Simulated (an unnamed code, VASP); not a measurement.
One calculation of MgCd3O4, two programs

```xyz
8
Lattice="3.5379 -5.0033 0.0000 3.5379 5.0033 0.0000 0.0000 0.0000 3.5379" Properties=species:S:1:pos:R:3 pbc="T T T"
Mg    3.5379    0.0000    0.0000
Cd    0.0000    0.0000    0.0000
Cd    1.7689    2.5016    1.7689
Cd    1.7689   -2.5016    1.7689
O     3.5379   -2.5016    0.0000
O     5.3068    0.0000    1.7689
O     1.7689    0.0000    1.7689
O     3.5379    2.5016    0.0000
```

Alike in both runs: task relaxation of cell and atoms; functional PBE; k mesh 4 × 4 × 6; occupations gaussian, width 0.1 eV; no spin polarisation.

|  | VASP | unnamed code |
| --- | --- | --- |
| version | VASP 6.6.1 | unnamed code |
| potentials or method | VASP PAW PBE potentials, release 64 (Mg, Cd, O), cutoff 600 eV | scalar-relativistic, plane waves, PAW |
| valence electrons in the cell | 62 | 94 |

The unnamed code gave:

- relaxed volume (Å³/atom): 12.66
- relaxed length of the cell vector where the two differ most in proportion (Å): 5.714

**Question.** What did VASP give for the same quantities?

**Answer.** Relaxed volume (Å³/atom): 12.72; relaxed length of the cell vector where the two differ most in proportion (Å): 5.725.

VASP's potentials hold 62 valence electrons a cell and the unnamed code's 94, so a difference there can come from the potentials and not from the codes.

Noted on VASP's run: the volume moved by over 15 %.

Time and hardware:

- unnamed code: 138 s of wall time on 1 thread of an Intel Xeon at 2.5 GHz (Skylake/Cascade Lake), started by `dft run input.yaml --threads 1 --pin off --max-ram 2560MiB --backend cpu --events-out ev --progress --plain --runs-dir out`.

Each run was timed once on a host shared with other jobs, which can slow it. The unnamed code's time covers its whole relaxation, of 8 steps. The unnamed code was a development build. These times show the scale of the cost.
